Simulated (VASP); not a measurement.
Set up this calculation in VASP 6.6.1, as the native input.

```
Task                   : relaxation of cell and atoms
Functional             : LDA
Potentials or basis    : VASP PAW LDA potentials, release 64 (Ta_pv, Si)
Cutoff                 : 500 eV
k mesh                 : 9 × 9 × 6
Occupations            : gaussian, width 0.1 eV
Spin                   : no spin polarisation
Dipole correction      : no
Further INCAR settings : ALGO = Normal; EDIFF = 1e-07; IBRION = 2; EDIFFG = -0.002; NSW = 100; ISIF = 3
```

The structure of TaSi2 lies in POSCAR:

```
TaSi2
1.0
    4.7837907700      0.0000000000      0.0000000000
   -2.3918953900      4.1428843400      0.0000000000
    0.0000000000      0.0000000000      6.5528055600
Ta Si
3 6
Direct
    0.0000000000      0.5000000000      0.3333333300
    0.5000000000      0.5000000000      0.6666666700
    0.5000000000      0.0000000000      0.0000000000
    0.8416096400      0.6832192800      0.0000000000
    0.1583903600      0.8416096400      0.6666666700
    0.6832192800      0.8416096400      0.3333333300
    0.1583903600      0.3167807200      0.0000000000
    0.8416096400      0.1583903600      0.6666666700
    0.3167807200      0.1583903600      0.3333333300
```

These files were run (other wordings do the same):

INCAR

```
SYSTEM = TaSi2
PREC     = Accurate       ! precision mode
ENCUT    = 500            ! plane-wave cutoff, eV
EDIFF    = 1E-7           ! SCF threshold, eV
ISMEAR   = 0              ! smearing method
SIGMA    = 0.1            ! smearing width, eV
LREAL    = .False.        ! projectors in reciprocal space
LASPH    = .True.         ! aspherical terms in the spheres
NELM     = 120            ! most SCF steps
ALGO     = Normal         ! electronic algorithm
ISIF     = 3              ! what is computed and relaxed
LWAVE    = .False.        ! write WAVECAR
LCHARG   = .False.        ! write CHGCAR
IBRION   = 2              ! ionic algorithm
NSW      = 100            ! ionic steps
EDIFFG   = -0.002         ! ionic threshold
GGA_COMPAT= .False.      
NELMIN   = 4
```

KPOINTS

```
regular mesh
0
Gamma
  9 9 6
  0 0 0
```

Potentials or basis: VASP PAW LDA potentials, release 64 (Ta_pv, Si).

Command:

```sh
$ cat potpaw_LDA.64/Ta_pv/POTCAR potpaw_LDA.64/Si/POTCAR > POTCAR
$ mpirun -np 1 vasp_std > vasp.out
```

Results of the run:

```json
{"Relaxed volume": "14.09 Å³/atom", "Relaxed cell": "a = 4.737 Å, b = 4.737 Å, c = 6.524 Å, α = 90.00°, β = 90.00°, γ = 120.00°", "Space group after relaxing (to 0.1 Å)": "P6_422 (No. 181)", "Energy gained by relaxing": "5.2 meV/atom", "Ionic steps": "10", "Pressure after relaxing": "0.0 GPa", "Band gap on the k mesh": "zero (an odd number of electrons rules out a gap without spin polarisation)"}
```

Caveat: spin-orbit coupling is left out, which moves the levels of the heavy elements; an odd number of electrons without spin polarisation forces a metal; a magnetic or distorted state may lie lower.

Wall time 23 min on 1 thread of Oxide Virtual Turin-like Processor, on a shared host, peak memory 0.27 GiB.
